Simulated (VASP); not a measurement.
# LuAl3N4 (P6/mmm) in VASP: single point with PBE

Aim: the single point of LuAl3N4 with PBE.

Program: VASP 6.6.1. These are calculated values, not measurements. Logs are shortened: lines on timing, memory, paths and dates and some standing lists are left out, and cuts for length are marked.

**1. The cell of the first run**

Symmetry: P6/mmm, No. 191, hexagonal system. Conventional cell: a = 4.620 Å, b = 4.620 Å, c = 5.742 Å, α = 90.00°, β = 90.00°, γ = 120.00°. Within 3.6 Å of Lu (site symmetry 6/mmm) lie 12 N at 2.74 Å and 2 Al at 2.87 Å. Within 3.5 Å of Al (site symmetry 6/mmm) lie 6 Al at 2.67 Å and 2 Lu at 2.87 Å and 12 N at 3.50 Å. Al (site symmetry -6m2) has 2 N at 2.26 Å and 6 Al at 2.67 Å within 3.0 Å. N (site symmetry 3m) has 1 N at 1.22 Å within 1.6 Å.

The cell was generated, and may not be a known phase.

**2. Single point, PBE**

Contents of INCAR:

```
  ALGO = Normal
  EDIFF = 1E-6
  ENCUT = 600
  GGA = PE
  GGA_COMPAT = False
  ISIF = 2
  ISMEAR = 0
  LASPH = True
  LCHARG = False
  LREAL = False
  LWAVE = False
  NBANDS = 37
  NELM = 120
  PREC = Accurate
  SIGMA = 0.15
```

Contents of KPOINTS:

```
k-points
0
Gamma
  3 3 3
```

Contents of POSCAR:

```
LuAl3N4
1.0
    4.6198406042      0.0000000000      0.0000000000
   -2.3099203021      4.0008993246      0.0000000000
    0.0000000000      0.0000000000      5.7419959282
Lu Al N
1 3 4
Direct
    0.0000000000      0.0000000000      0.0000000000
    0.0000000000      0.0000000000      0.5000000000
    0.3333333333      0.6666666667      0.5000000000
    0.6666666667      0.3333333333      0.5000000000
    0.3333333333      0.6666666667      0.8935871912
    0.6666666667      0.3333333333      0.8935871912
    0.6666666667      0.3333333333      0.1064128088
    0.3333333333      0.6666666667      0.1064128088
```

Potentials or basis: VASP PAW PBE potentials, release 64 (Lu, Al, N).

Command:

```sh
> cat potpaw_PBE.64/Lu/POTCAR potpaw_PBE.64/Al/POTCAR potpaw_PBE.64/N/POTCAR > POTCAR
> mpirun -np 1 vasp_std > vasp.out
```

OUTCAR:

```text
EDIFF = 1E-6
   ENCUT = 600
   GGA = PE
   ISIF = 2
   ISMEAR = 0
   LASPH = True
   LREAL = False
   NELM = 120
   PREC = Accurate

 ion  position               nearest neighbor table
   1  0.000  0.000  0.000-   5 2.74   6 2.74   7 2.74   8 2.74   5 2.74   8 2.74   6 2.74   7 2.74
                             6 2.74   7 2.74   5 2.74   8 2.74   2 2.87   2 2.87
   2  0.000  0.000  0.500-   3 2.67   4 2.67   3 2.67   4 2.67   4 2.67   3 2.67   1 2.87   1 2.87

   3  0.333  0.667  0.500-   5 2.26   8 2.26   4 2.67   2 2.67   4 2.67   2 2.67   2 2.67   4 2.67

   4  0.667  0.333  0.500-   6 2.26   7 2.26   3 2.67   2 2.67   3 2.67   2 2.67   2 2.67   3 2.67

   5  0.333  0.667  0.894-   8 1.22   3 2.26   1 2.74   1 2.74   1 2.74
   6  0.667  0.333  0.894-   7 1.22   4 2.26   1 2.74   1 2.74   1 2.74
   7  0.667  0.333  0.106-   6 1.22   4 2.26   1 2.74   1 2.74   1 2.74
   8  0.333  0.667  0.106-   5 1.22   3 2.26   1 2.74   1 2.74   1 2.74

  LATTYP: Found a hexagonal cell.
 ALAT       =     4.6198406042
 C/A-ratio  =     1.2428991431

  Lattice vectors:

 A1 = (   4.6198406042,   0.0000000000,   0.0000000000)
 A2 = (  -2.3099203021,   4.0008993246,   0.0000000000)
 A3 = (   0.0000000000,   0.0000000000,   5.7419959282)

Analysis of symmetry for initial positions (statically):
=====================================================================
 Subroutine PRICEL returns:
 Original cell was already a primitive cell.

 Routine SETGRP: Setting up the symmetry group for a
 hexagonal supercell.

 Subroutine GETGRP returns: Found 24 space group operations
 (whereof 24 operations were pure point group operations)
 out of a pool of 24 trial point group operations.

The static configuration has the point symmetry D_6h.

Analysis of symmetry for dynamics (positions and initial velocities):
=====================================================================
 Subroutine PRICEL returns:
 Original cell was already a primitive cell.

 Routine SETGRP: Setting up the symmetry group for a
 hexagonal supercell.

 Subroutine GETGRP returns: Found 24 space group operations
 (whereof 24 operations were pure point group operations)
 out of a pool of 24 trial point group operations.

The dynamic configuration has the point symmetry D_6h.

 Subroutine INISYM returns: Found 24 space group operations
[... 91 lines left out ...]
   LREAL  =      F    real-space projection
   EDIFFG = 0.1E-04   stopping-criterion for IOM
   NSW    =      0    number of steps for IOM
   IBRION =     -1    ionic relax: 0-MD 1-quasi-New 2-CG
   NFREE  =      0    steps in history (QN), initial steepest desc. (CG)
   ISIF   =      2    stress and relaxation
   ISYM   =      2    0-nonsym 1-usesym 2-fastsym
   POTIM  = 0.5000    time-step for ionic-motion
   TEBEG  =    0.0;   TEEND  =   0.0 temperature during run
   PSTRESS=    0.0 pullay stress
   NELECT =      54.0000    total number of electrons
   NUPDOWN=      -1.0000    fix difference up-down
   EMIN   =  10.00;   EMAX   =-10.00  energy-range for DOS
   EFERMI =   0.00;   METHOD = LEGACY
   ISMEAR =     0;   SIGMA  =   0.15  broadening in eV -4-tet -1-fermi 0-gaus
   EFERMI_NEDOS =   21; number of points for ismear=-14 and -15
   IALGO  =     38    algorithm
   IMIX   =      4    mixing-type and parameters
     AMIX     =   0.40;   BMIX     =  1.00
     AMIX_MAG =   1.60;   BMIX_MAG =  1.00
  volume/ion in A,a.u.               =      13.27        89.53
  Fermi-wavevector in a.u.,A,eV,Ry     =   1.306944  2.469766 23.240141  1.708102
  Thomas-Fermi vector in A             =   2.437712
   LORBIT       =      0    0 simple, 1 ext, 2 COOP (PROOUT), +10 PAW based schemes
   GGA     = PE    functional components
   LHFCALC =     F    Hartree Fock is set to
   AEXX    =    0.0000 exact exchange contribution
   IVDW    =     0    specifies the selected vdW correction
   LEPSILON=     F    determine dielectric tensor
   LRPA    =     F    only Hartree local field effects (RPA)
 non-spin polarized calculation
 Gauss-broadening in eV      SIGMA  =   0.15
  energy-cutoff  :      600.00
  volume of cell :      106.13
 maximum number of plane-waves:      3544
 NGX is ok and might be reduce to    40

 number of electron      54.0000009 magnetization

 Free energy of the ion-electron system (eV)
  ---------------------------------------------------
  ext. energy  EPLUGINS =         0.00000000
  ---------------------------------------------------
  free energy    TOTEN  =       -47.77431088 eV

  energy without entropy =      -47.71263020  energy(sigma->0) =      -47.74347054

 E-fermi :   6.0254     XC(G=0): -10.8395

 val. band max:        5.9857028377   @ k =   0.3333  -0.0000   0.3333
 cond. band min:       6.1881714041   @ k =   0.3333   0.3333   0.3333
 fundamental gap:      0.2024685664
 Fermi energy:         6.0253996350

 k-point     1 :       0.0000    0.0000    0.0000
  band No.  band energies     occupation
      1     -50.8475      2.00000
      2     -21.6160      2.00000
      3     -21.6160      2.00000
      4     -21.3145      2.00000
      5     -16.8022      2.00000
      6     -15.7733      2.00000
[... 229 lines left out ...]
     36      10.2540      0.00000
     37      10.8603      0.00000

------------------------ aborting loop because EDIFF is reached ----------------------------------------

  FORCE on cell =-STRESS in cart. coord.  units (eV):
  Direction    XX          YY          ZZ          XY          YZ          ZX
  --------------------------------------------------------------------------------------
  -------------------------------------------------------------------------------------
  Total        0.0194255      0.0194255      0.8595588      0.0000000      0.0000000      0.0000000
  in kB        0.2932477      0.2932477     12.9759358      0.0000000      0.0000000      0.0000000
  external PRESSURE =       4.5208104 kB  Pullay stress =       0.0000000 kB

 VOLUME and BASIS-vectors are now :
 -----------------------------------------------------------------------------
  energy-cutoff  :      600.00
  volume of cell :      106.13
      direct lattice vectors                 reciprocal lattice vectors
     4.619840604  0.000000000  0.000000000     0.216457685  0.124971902  0.000000000
    -2.309920302  4.000899325  0.000000000     0.000000000  0.249943805  0.000000000
     0.000000000  0.000000000  5.741995928     0.000000000  0.000000000  0.174155470

 POSITION                                       TOTAL-FORCE (eV/Angst)
 -----------------------------------------------------------------------------------
      0.00000      0.00000      0.00000         0.000000      0.000000     -0.000000
      0.00000      0.00000      2.87100         0.000000      0.000000     -0.000000
     -0.00000      2.66727      2.87100         0.000000      0.000000     -0.000000
      2.30992      1.33363      2.87100         0.000000     -0.000000     -0.000000
     -0.00000      2.66727      5.13097        -0.000000      0.000000     -0.302092
      2.30992      1.33363      5.13097        -0.000000      0.000000     -0.302092
      2.30992      1.33363      0.61102        -0.000000      0.000000      0.302092
     -0.00000      2.66727      0.61102        -0.000000     -0.000000      0.302092
 -----------------------------------------------------------------------------------
    total drift:                                0.000000     -0.000000     -0.000000

  FREE ENERGIE OF THE ION-ELECTRON SYSTEM (eV)
  ---------------------------------------------------
  free  energy   TOTEN  =       -47.7743108802 eV

  energy  without entropy=      -47.7126302000  energy(sigma->0) =      -47.74347054
```

OSZICAR:

```text
N       E                     dE             d eps       ncg     rms          rms(c)
DAV:   1     0.417908249490E+03    0.41791E+03   -0.24873E+04   666   0.427E+03
DAV:   2     0.119046053970E+02   -0.40600E+03   -0.38157E+03   581   0.720E+02
DAV:   3    -0.459471815553E+02   -0.57852E+02   -0.56178E+02   545   0.150E+02
DAV:   4    -0.498433655620E+02   -0.38962E+01   -0.38572E+01   608   0.363E+01
DAV:   5    -0.500028539040E+02   -0.15949E+00   -0.15916E+00   699   0.720E+00    0.118E+01
DAV:   6    -0.481460616630E+02    0.18568E+01   -0.83962E+00   723   0.304E+01    0.623E+00
DAV:   7    -0.478245938396E+02    0.32147E+00   -0.18267E+00   696   0.118E+01    0.341E+00
DAV:   8    -0.477766041289E+02    0.47990E-01   -0.29577E-01   664   0.396E+00    0.100E+00
DAV:   9    -0.477766646262E+02   -0.60497E-04   -0.90067E-02   654   0.187E+00    0.376E-01
DAV:  10    -0.477742802512E+02    0.23844E-02   -0.11986E-02   640   0.698E-01    0.176E-01
DAV:  11    -0.477743058623E+02   -0.25611E-04   -0.15162E-03   595   0.335E-01    0.629E-02
DAV:  12    -0.477743082824E+02   -0.24200E-05   -0.26617E-04   648   0.172E-01    0.157E-02
DAV:  13    -0.477743113819E+02   -0.30996E-05   -0.24561E-05   606   0.531E-02    0.699E-03
DAV:  14    -0.477743108802E+02    0.50171E-06   -0.33945E-06   528   0.128E-02
   1 F= -.47774311E+02 E0= -.47743471E+02  d E =-.616807E-01
```

stdout:

```text
POSCAR found type information on POSCAR LuAlN
 POSCAR found :  3 types and       8 ions
 scaLAPACK will be used
 LDA part: xc-table for (Slater+PW92), standard interpolation
 POSCAR, INCAR and KPOINTS ok, starting setup
 FFT: planning ... GRIDC
 FFT: planning ... GRID_SOFT
 FFT: planning ... GRID
 WAVECAR not read
 entering main loop
```

Wall time 41 s (1 thread of Intel Xeon 8481C, shared host); peak memory 0.27 GiB.

Results:

```yaml
Free_energy: -47.7743 eV
Pressure: 0.5 GPa
Largest_force: 0.302 eV/Å
Band_gap_on_the_k_mesh: zero (bands 27 and 28 overlap by 0.16 eV)
```

Forces in eV/Å, atoms in the order of the input:
```
Lu   0.000  0.000  0.000
Al   0.000  0.000  0.000
Al   0.000  0.000  0.000
Al   0.000  0.000  0.000
N    0.000  0.000 -0.302
N    0.000  0.000 -0.302
N    0.000  0.000  0.302
N    0.000  0.000  0.302
```

Stress tensor (GPa, compression positive):
```
0.03 0.00 0.00
0.00 0.03 0.00
0.00 0.00 1.30
```

Caveat: the k points lie up to 0.52 Å⁻¹ apart; the standard files for N, O and F lose accuracy on very short bonds; semilocal functionals underestimate gaps, and a narrow one can read as zero; spin-orbit coupling is left out, which moves the levels of the heavy elements.

The gap in the log of VASP goes by the Fermi energy; the results here count the filled bands.